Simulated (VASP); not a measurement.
SnH2:

```
Sn H
1.0
     2.83243   -1.73795    0.00000
     2.83243    1.73795    0.00000
    -0.00265    0.00000    3.99217
Sn H
1 2
Direct
  0.00000 0.00000 0.00000
  0.68935 0.68935 0.28833
  0.31065 0.31065 0.71167
```

```yaml
Program: VASP 6.6.1
Task: relaxation of cell and atoms
Functional: PBE
Potentials_or_basis: VASP PAW PBE potentials, release 64 (Sn_d, H)
Cutoff: 600 eV
k_mesh: 5 × 5 × 4
Occupations: gaussian, width 0.15 eV
Spin: no spin polarisation
```

At the start: pressure 0.7 GPa; volume 13.10 Å³/atom.

Problem. Where does the relaxation end?

Solution. Over 14 steps the energy falls by 189.9 meV/atom and the volume is 12.48 Å³/atom (-4.7 %); space group C2/m (No. 12, to 0.05 Å).

The path:
| step | energy change (eV) | largest force (eV/Å) | pressure (GPa) | volume (Å³) |
| --- | --- | --- | --- | --- |
| 1 | 0.0000 | 0.4790 | 0.71 | 39.30 |
| 2 | -0.1198 | 0.4906 | -0.34 | 39.60 |
| 3 | -0.3441 | 0.4513 | -2.03 | 40.06 |
| 4 | -0.4176 | 0.4899 | -4.66 | 39.49 |
| 5 | -0.4174 | 0.3793 | -4.54 | 39.93 |
| 6 | -0.5087 | 0.2928 | 1.39 | 35.70 |
| 7 | -0.5087 | 0.2917 | 1.46 | 35.66 |
| 8 | -0.5412 | 0.2016 | 1.52 | 35.80 |
| 9 | -0.5532 | 0.1031 | 1.57 | 35.89 |
| 10 | -0.5428 | 0.1697 | 1.69 | 36.07 |
| 11 | -0.5550 | 0.0648 | 1.63 | 35.95 |
| 12 | -0.5643 | 0.0643 | -0.94 | 37.74 |
| 13 | -0.5646 | 0.0623 | -0.54 | 37.43 |
| 14 | -0.5697 | 0.0591 | -0.05 | 37.45 |

Final structure:
```
Sn H
1.0
     3.48722   -1.75642   -0.23209
     3.48722    1.75642   -0.23209
    -0.30787    0.00000    3.07785
Sn H
1 2
Direct
  0.00000 0.00000 0.00000
  0.66233 0.66233 0.18486
  0.33767 0.33767 0.81514
```

Caveat: the k points lie up to 0.51 Å⁻¹ apart in the final cell; the relaxation stopped at a loose force limit of 0.08 eV/Å, so its end isn't a converged minimum.

Time and hardware: the PBE cell relaxation behind this (3 atoms in its input) needed 73 s on one MPI rank of AMD EPYC 9R45 (Zen 5). Command: `mpirun -np 1 vasp_std > vasp.out`. The host was shared, so the time is rough.
